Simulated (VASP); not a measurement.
Here is a VASP 6.6.1 calculation.

INCAR

```
  PREC = Accurate
  ENCUT = 600
  EDIFF = 1E-7
  ISMEAR = -1
  SIGMA = 0.05
  LREAL = F
  LASPH = T
  NELM = 100
  ALGO = Normal
  ISIF = 3
  LWAVE = F
  LCHARG = F
  GGA = PE
  IBRION = 2
  NSW = 32
  EDIFFG = -0.005
  PSTRESS = 18.0
```

File KPOINTS:

```
regular mesh
0
Gamma
  7 7 10
```

POSCAR

```
Zr
1.0
    5.0112053440      0.0000000000      0.0000000000
   -2.5056026720      4.3398311314      0.0000000000
    0.0000000000      0.0000000000      3.1292289830
Zr
3
Direct
    0.0000000000      0.0000000000      0.0000000000
    0.3333333333      0.6666666667      0.5000000000
    0.6666666667      0.3333333333      0.5000000000
```

Potentials or basis: VASP PAW PBE potentials, release 64 (Zr_sv).

Run with:

```sh
$ cat potpaw_PBE.64/Zr_sv/POTCAR > POTCAR
$ mpirun -np 1 vasp_std > vasp.out
```

(1) What does it give for the band gap on the k mesh?

(2) What does it give for the relaxed cell?

## Answers

(1) zero (bands 18 and 19 overlap by 0.48 eV).

(2) a = 5.012 Å, b = 5.012 Å, c = 3.129 Å, α = 90.00°, β = 90.00°, γ = 120.00°.

Caveat: the cell is relaxed towards a set pressure, so the run minimises the enthalpy, not the energy.

Time and hardware: the PBE cell relaxation behind this (3 atoms in its input) took 3.4 min of wall time on one MPI rank of virtual AMD Turin. The host was shared with other jobs.
